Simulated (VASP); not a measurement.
# Cr (Im-3m) in VASP: single point with LDA

Aim: the single point of Cr with LDA.

Everything below comes from runs of VASP 6.6.1. Logs are shortened: lines on timing, memory, paths and dates and some standing lists are left out, and cuts for length are marked.

### Step 1. The cell of the first run

The structure is cubic, space group Im-3m (No. 229). Conventional cell: a = 2.969 Å, b = 2.969 Å, c = 2.969 Å, α = 90.00°, β = 90.00°, γ = 90.00°. Within 3.4 Å of Cr (site symmetry m-3m) lie 14 Cr at 2.57 to 2.97 Å.

### Step 2. Single point, LDA, collinear spin, antiferromagnetic start

File INCAR:

```
ALGO = Normal ; EDIFF = 1E-6
ENCUT = 500 ; GGA = CA
GGA_COMPAT = False ; ISIF = 2
ISMEAR = -1 ; ISPIN = 2
LASPH = True ; LCHARG = True
LELF = True ; LMAXMIX = 4
LORBIT = 11 ; LREAL = False
LVHAR = True ; LWAVE = False
MAGMOM = -3 3 ; NBANDS = 23
NELM = 200 ; PREC = Accurate
SIGMA = 0.05
```

File KPOINTS:

```
k-points
0
Gamma
  10 10 10
```

File POSCAR:

```
Cr
1.0
    2.9688993551      0.0000000000      0.0000000000
    0.0000000000      2.9688993551      0.0000000000
    0.0000000000      0.0000000000      2.9688993551
Cr
2
Direct
    0.0000000000      0.0000000000      0.0000000000
    0.5000000000      0.5000000000      0.5000000000
```

Potentials or basis: VASP PAW LDA potentials, release 64 (Cr_pv).

On the command line:

```sh
> cat potpaw_LDA.64/Cr_pv/POTCAR > POTCAR
> mpirun -np 1 vasp_std > vasp.out
```

OUTCAR:

```text
EDIFF = 1E-6
   ENCUT = 500
   GGA = CA
   ISIF = 2
   ISMEAR = -1
   ISPIN = 2
   LASPH = True
   LORBIT = 11
   LREAL = False
   NELM = 200
   PREC = Accurate

 ion  position               nearest neighbor table
   1  0.000  0.000  0.000-   2 2.57   2 2.57   2 2.57   2 2.57   2 2.57   2 2.57   2 2.57   2 2.57

   2  0.500  0.500  0.500-   1 2.57   1 2.57   1 2.57   1 2.57   1 2.57   1 2.57   1 2.57   1 2.57

  LATTYP: Found a simple cubic cell.
 ALAT       =     2.9688993551

  Lattice vectors:

 A1 = (   2.9688993551,   0.0000000000,   0.0000000000)
 A2 = (   0.0000000000,   2.9688993551,   0.0000000000)
 A3 = (   0.0000000000,   0.0000000000,   2.9688993551)

Analysis of symmetry for initial positions (statically):
=====================================================================
 Subroutine PRICEL returns following result:

  LATTYP: Found a body centered cubic cell.
 ALAT       =     2.9688993551
[... 12 lines left out ...]
 Subroutine GETGRP returns: Found 48 space group operations
 (whereof 48 operations were pure point group operations)
 out of a pool of 48 trial point group operations.

The static configuration has the point symmetry O_h .

Analysis of symmetry for dynamics (positions and initial velocities):
=====================================================================
 Subroutine PRICEL returns following result:

  LATTYP: Found a body centered cubic cell.
 ALAT       =     2.9688993551
[... 12 lines left out ...]
 Subroutine GETGRP returns: Found 48 space group operations
 (whereof 48 operations were pure point group operations)
 out of a pool of 48 trial point group operations.

The dynamic configuration has the point symmetry O_h .

Analysis of structural, dynamic, and magnetic symmetry:
=====================================================================
 Subroutine PRICEL returns following result:

  LATTYP: Found a body centered cubic cell.
 ALAT       =     2.9688993551
[... 12 lines left out ...]
 Subroutine GETGRP returns: Found 48 space group operations
 (whereof 48 operations were pure point group operations)
 out of a pool of 48 trial point group operations.

The overall configuration has the point symmetry O_h .

 Subroutine INISYM returns: Found 48 space group operations
 (whereof 48 operations are pure point group operations),
 and found     2 'primitive' translations

----------------------------------------------------------------------------------------

                                     Primitive cell
[... 111 lines left out ...]
  Fermi-wavevector in a.u.,A,eV,Ry     =   1.590559  3.005721 34.421077  2.529878
  Thomas-Fermi vector in A             =   2.689235
   LORBIT       =     11    0 simple, 1 ext, 2 COOP (PROOUT), +10 PAW based schemes
   GGA     = CA    functional components
   LHFCALC =     F    Hartree Fock is set to
   AEXX    =    0.0000 exact exchange contribution
   IVDW    =     0    specifies the selected vdW correction
   LEPSILON=     F    determine dielectric tensor
   LRPA    =     F    only Hartree local field effects (RPA)
 spin polarized calculation
  energy-cutoff  :      500.00
  volume of cell :       26.17
 maximum number of plane-waves:       691
 NGX is ok and might be reduce to    24

 number of electron      24.0000016 magnetization       0.0000000

 number of electron      24.0000016 magnetization      -0.0000000

 Free energy of the ion-electron system (eV)
  ---------------------------------------------------
  ext. energy  EPLUGINS =         0.00000000
  ---------------------------------------------------
  free energy    TOTEN  =       -20.66326338 eV

  energy without entropy =      -20.65543861  energy(sigma->0) =      -20.65935100

 E-fermi :   9.0536     XC(G=0): -13.2727

 val. band max:        9.0174550477   @ k =   0.4000   0.4000   0.0000
 cond. band min:       9.0575370665   @ k =   0.5000   0.4000   0.1000
 fundamental gap:      0.0400820188
 Fermi energy:         9.0536288523

 spin component 1

 k-point     1 :       0.0000    0.0000    0.0000
  band No.  band energies     occupation
      1     -34.0668      1.00000
      2     -34.0668      1.00000
      3     -34.0668      1.00000
      4     -32.9329      1.00000
      5     -32.9329      1.00000
      6     -32.9329      1.00000
[... 613 lines left out ...]
     22      20.8681      0.00000
     23      26.1761      0.00000

 [... further k-points ...]

 spin component 2

 k-point     1 :       0.0000    0.0000    0.0000
  band No.  band energies     occupation
      1     -34.0668      1.00000
      2     -34.0668      1.00000
      3     -34.0668      1.00000
      4     -32.9329      1.00000
      5     -32.9329      1.00000
      6     -32.9329      1.00000
[... 613 lines left out ...]
     22      20.8681      0.00000
     23      26.1761      0.00000

 [... further k-points ...]

------------------------ aborting loop because EDIFF is reached ----------------------------------------

  FORCE on cell =-STRESS in cart. coord.  units (eV):
  Direction    XX          YY          ZZ          XY          YZ          ZX
  --------------------------------------------------------------------------------------
  -------------------------------------------------------------------------------------
  Total       -5.4936502     -5.4936502     -5.4936502     -0.0000000      0.0000000     -0.0000000
  in kB     -336.3451401   -336.3451401   -336.3451401     -0.0000000      0.0000000     -0.0000000
  external PRESSURE =    -336.3451401 kB  Pullay stress =       0.0000000 kB

 VOLUME and BASIS-vectors are now :
 -----------------------------------------------------------------------------
  energy-cutoff  :      500.00
  volume of cell :       26.17
      direct lattice vectors                 reciprocal lattice vectors
     2.968899355  0.000000000  0.000000000     0.336825160  0.000000000  0.000000000
     0.000000000  2.968899355  0.000000000     0.000000000  0.336825160  0.000000000
     0.000000000  0.000000000  2.968899355     0.000000000  0.000000000  0.336825160

 POSITION                                       TOTAL-FORCE (eV/Angst)
 -----------------------------------------------------------------------------------
      0.00000      0.00000      0.00000        -0.000000     -0.000000     -0.000000
      1.48445      1.48445      1.48445         0.000000      0.000000      0.000000
 -----------------------------------------------------------------------------------
    total drift:                                0.000000      0.000000     -0.000000

  FREE ENERGIE OF THE ION-ELECTRON SYSTEM (eV)
  ---------------------------------------------------
  free  energy   TOTEN  =       -20.6632633806 eV

  energy  without entropy=      -20.6554386118  energy(sigma->0) =      -20.65935100

 total charge

# of ion       s       p       d       tot
------------------------------------------
    1        0.389   6.325   4.115  10.829
    2        0.389   6.325   4.115  10.829
--------------------------------------------------
tot          0.778  12.649   8.230  21.658

 magnetization (x)

# of ion       s       p       d       tot
------------------------------------------
    1       -0.013  -0.004  -1.107  -1.124
    2        0.013   0.004   1.107   1.124
--------------------------------------------------
tot         -0.000   0.000   0.000  -0.000
```

stdout:

```text
POSCAR found type information on POSCAR Cr
 POSCAR found :  1 types and       2 ions
 scaLAPACK will be used
 LDA part: xc-table for (Slater(with rela. corr.)+CA(PZ))
 , standard interpolation
 POSCAR, INCAR and KPOINTS ok, starting setup
 FFT: planning ... GRIDC
 FFT: planning ... GRID_SOFT
 FFT: planning ... GRID
 WAVECAR not read
 entering main loop
```

Wall time 75 s (1 thread of Intel Xeon (Emerald Rapids), shared host); peak memory 0.16 GiB.

Results:

```
Free energy                                           : -20.6633 eV
Pressure                                              : -33.6 GPa
Band gap on the k mesh                                : zero (filled and empty bands overlap)
Net moment                                            : 0.00 μB per cell
Site moments                                          : Cr -1.12, +1.12 μB
Valence electrons inside the program's atomic spheres : Cr 10.83
```

Caveat: the cell stands under tension; an empty level that is flat over the whole mesh can mark a ghost state of the potentials, or a narrow d or f band; the antiferromagnetic order is the one typed at the start, and another may lie lower.

The gap in the log of VASP goes by the Fermi energy; the results here count the filled bands.